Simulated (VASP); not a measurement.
# W: single point with PBEsol

Slab: W, a slab with vacuum.

```
W
1.0
     3.20418    0.00000    0.00000
     0.00000    3.20418    0.00000
     0.00000    0.00000   25.77561
W
4
Direct
  0.50000 0.50000 0.58232
  0.00000 0.00000 0.63371
  0.50000 0.50000 0.70094
  0.00000 0.00000 0.75041
```

```yaml
Program: VASP 6.6.1
Task: single point
Functional: PBEsol
Potentials_or_basis: VASP PAW PBE potentials, release 64 (W_sv)
Cutoff: 400 eV
k_mesh: 10 × 10 × 1
Occupations: methfessel-paxton, width 0.1 eV
Spin: no spin polarisation
```

| Quantity | Value |
| --- | --- |
| Largest force | 0.684 eV/Å |
| Band gap on the k mesh | zero (band 28 reaches 0.78 eV, above the bottom of band 29 at -0.65 eV) |

Forces in eV/Å, atoms in the order of the input:
```
W    0.000  0.000  0.684
W    0.000  0.000 -0.476
W    0.000  0.000 -0.223
W    0.000  0.000  0.016
```

Levels at points of the mesh, in eV from the Fermi level:
```
           k point  band 26  band 27  band 28  band 29  band 30  band 31
(0.00, 0.00, 0.00)    -0.25    -0.14    -0.13    -0.13    -0.06     0.05
(0.50, 0.00, 0.00)    -1.12    -0.39    -0.36     1.34     1.52     1.88
(0.50, 0.50, 0.00)    -1.37     1.27     1.27     1.65     1.74     2.47
```

It took 4.7 min on 1 thread of AMD EPYC 7R13 Processor (Zen 3), with other jobs on the host, peak memory 0.3 GiB.

Caveat: the PAW data sets were made with another functional, which shifts forces and pressure a little; spin-orbit coupling is left out, which moves the levels of the heavy elements.
